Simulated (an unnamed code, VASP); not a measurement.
**Two plane-wave programs on LiZr3N2**

```
CELL_PARAMETERS angstrom
3.56304 2.05712 3.18102
-3.56304 2.05712 3.18102
0.00000 -4.11424 3.18102
ATOMIC_POSITIONS crystal
Li 0.00000 0.00000 0.00000
Zr 0.00000 0.00000 0.50000
Zr 0.50000 0.00000 0.00000
Zr 0.00000 0.50000 0.00000
N 0.79905 0.79905 0.79905
N 0.20095 0.20095 0.20095
```

Change from the starting cell: species swapped into the Pr2GeRh3 type (R-3m, No. 166).

Alike in both runs: task relaxation of cell and atoms; functional PBE; k mesh 6 × 6 × 6; occupations gaussian, width 0.1 eV; no spin polarisation.

|  | VASP | unnamed code |
| --- | --- | --- |
| version | VASP 6.6.1 | unnamed code |
| potentials or method | VASP PAW PBE potentials, release 64 (Li_sv, Zr_sv, N) | scalar-relativistic, plane waves, PAW |
| plane-wave cutoff (eV) | 600 | 420 |
| valence electrons in the cell | 49 | 49 |

|  | VASP | unnamed code | unnamed code less VASP |
| --- | --- | --- | --- |
| gap on the k mesh at the Fermi level, each at its own relaxed structure (eV) | none | none | - |
| relaxed volume (Å³/atom) | 23.27 | 23.31 | +0.042 |
| relaxed length of the cell vector where the two differ most in proportion (Å) | 5.196 | 5.200 | +0.0035 |

A gap of «none» marks a metal or a gap that the smearing closes.

Noted on VASP's run: the cutoff is under 1.25 times that of the potentials, so the pressure is a little rough.

Time and hardware:

- unnamed code: 73 s of wall time on 1 thread of an Intel Xeon at 2.5 GHz (Skylake/Cascade Lake), started by `dft run input.yaml --threads 1 --pin off --max-ram 2560MiB --backend cpu --events-out ev --progress --plain --runs-dir out`.

Each run was timed once on a shared host, so it is rough. The unnamed code's time covers its whole relaxation, of 4 steps. The unnamed code was a development build. These times show the scale of the cost.
